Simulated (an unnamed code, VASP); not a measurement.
## One calculation of TlSi, two programs

```
Tl Si
1.0
     4.11649    0.00000    0.00000
    -2.05825    3.56499    0.00000
     0.00000    0.00000    6.59242
Tl Si
2 2
Cartesian
  0.0000 2.3767 0.0000
  2.0582 1.1883 3.2962
  0.0000 2.3767 2.5190
  2.0582 1.1883 5.8152
```

Alike in both runs: task relaxation of cell and atoms; functional PBE; k mesh 6 × 6 × 4; occupations gaussian, width 0.1 eV; no spin polarisation.

|  | VASP | unnamed code |
| --- | --- | --- |
| version | VASP 6.6.1 | unnamed code |
| potentials or method | VASP PAW PBE potentials, release 64 (Tl_d, Si) | scalar-relativistic, plane waves, PAW |
| plane-wave cutoff (eV) | 600 | 420 |
| valence electrons in the cell | 34 | 34 |

|  | VASP | unnamed code | unnamed code less VASP |
| --- | --- | --- | --- |
| gap on the k mesh at the Fermi level, each at its own relaxed structure (eV) | none | none | - |
| relaxed volume (Å³/atom) | 29.19 | 29.28 | +0.088 |
| relaxed length of the cell vector where the two differ most in proportion (Å) | 4.186 | 4.190 | +0.0045 |

A gap of «none» marks a metal or a gap that the smearing closes.

Neither program's run includes spin-orbit coupling. Noted on VASP's run: the volume moved by over 15 %.

How long it took:

|  | VASP | unnamed code |
| --- | --- | --- |
| wall time | not given | 47 s |
| run on | 1 core | 1 thread |
| processor | Intel Xeon Platinum 8488C (Sapphire Rapids) | Arm Neoverse V1 |
| launch command | `mpirun -np 1 vasp_std > vasp.out` | `dft run input.yaml --threads 1 --pin off --max-ram 2560MiB --backend cpu --events-out ev --progress --plain --runs-dir out` |

Each run was timed once on a host shared with other jobs, which can slow it. The unnamed code's time covers its whole relaxation, of 10 steps. The unnamed code was a development build.
